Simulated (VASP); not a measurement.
# Ti2Se: single point with PBE

Ti2Se:

```
Se Ti
1.0
     3.29949    0.00000    0.00000
    -1.64974    2.85744    0.00000
     0.00000    0.00000    5.57567
Se Ti
1 2
Direct
  0.00000 0.00000 0.00000
  0.33333 0.66667 0.31445
  0.66667 0.33333 0.68555
```

```yaml
Program: VASP 6.6.1
Task: single point
Functional: PBE
Potentials_or_basis: VASP PAW PBE potentials, release 64 (Se, Ti_sv)
Cutoff: 500 eV
k_mesh: 8 × 8 × 4
Occupations: fermi-dirac, width 0.1 eV
Spin: no spin polarisation
Dipole_correction: no
Further_INCAR_settings: ALGO = Normal; EDIFF = 1e-06; NBANDS = 22
```

```yaml
Pressure: 2.4 GPa
Largest_force: 0.038 eV/Å
Band_gap_on_the_k_mesh: zero (bands 15 and 16 overlap by 0.17 eV)
```

Forces on the atoms (eV/Å):
```
Se   0.000  0.000  0.000
Ti   0.000  0.000  0.038
Ti   0.000  0.000 -0.038
```

Stress tensor (GPa, compression positive):
```
2.25 0.00 0.00
0.00 2.25 0.00
0.00 0.00 2.62
```

Levels at points of the mesh, in eV from the Fermi level:
```
           k point  band 12  band 13  band 14  band 15  band 16  band 17  band 18  band 19
(0.00, 0.00, 0.00)    -1.86    -1.86    -0.31    -0.12    -0.12     0.63     0.63     0.80
(0.50, 0.00, 0.00)    -3.21    -2.21    -1.13    -0.17     0.94     1.62     1.72     2.07
(0.00, 0.00, 0.50)    -2.15    -1.98    -0.43     0.01     0.01     1.23     1.58     1.58
(0.50, 0.00, 0.50)    -3.05    -1.68    -1.12    -0.80     0.08     0.14     1.65     2.09
```

Wall time 50 s on 1 thread of Intel Xeon 8481C, with other jobs on the host, peak memory 0.18 GiB.
